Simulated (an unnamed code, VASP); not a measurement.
Two plane-wave programs on Sr6MgAg

```
Sr Mg Ag
1.0
     5.45887    3.15168    3.71698
    -5.45887    3.15168    3.71698
     0.00000   -6.30336    3.71698
Sr Mg Ag
6 1 1
Direct
  0.16187 0.83813 0.50000
  0.50000 0.16187 0.83813
  0.83813 0.50000 0.16187
  0.83813 0.16187 0.50000
  0.50000 0.83813 0.16187
  0.16187 0.50000 0.83813
  0.50000 0.50000 0.50000
  0.00000 0.00000 0.00000
```

Alike in both runs: functional PBE; k mesh 3 × 3 × 3; occupations gaussian, width 0.1 eV; no spin polarisation.

The unnamed code relaxed the structure, and its values are those at the end. VASP's run is a single point on that final structure, the one shown.

```csv
,VASP,unnamed code
version,VASP 6.6.1,unnamed code
potentials or method,"VASP PAW PBE potentials, release 64 (Sr_sv, Mg, Ag)","scalar-relativistic, plane waves, PAW"
plane-wave cutoff (eV),520,420
valence electrons in the cell,73,89
```

VASP gave:

| Property | Result |
| --- | --- |
| gap on the k mesh at the Fermi level (eV) | none |
| pressure (GPa) | 0.3 |
| rms of the force components (eV/Å) | 0.004 |

Q: What did the unnamed code give for the same quantities?

A: gap on the k mesh at the Fermi level (eV): none; pressure (GPa): 0.3; rms of the force components (eV/Å): 0.003.

A gap of «none» marks a metal or a gap that the smearing closes. VASP's potentials hold 73 valence electrons a cell and the unnamed code's 89, so a difference there can come from the potentials and not from the codes.

How long it took:

|  | unnamed code | VASP |
| --- | --- | --- |
| wall time | 23 s | not given |
| run on | 1 thread | 1 core |
| processor | AMD EPYC 9R45 (Zen 5) | Intel Xeon Platinum 8259CL (Skylake/Cascade Lake) |
| launch command | `dft run input.yaml --threads 1 --pin off --max-ram 2560MiB --backend cpu --events-out ev --progress --plain --runs-dir out` | `mpirun -np 1 vasp_std > vasp.out` |

Each time is that of a single run on a shared host, so it is rough. The unnamed code's time covers its whole relaxation, of 13 steps. The unnamed code was a development build.
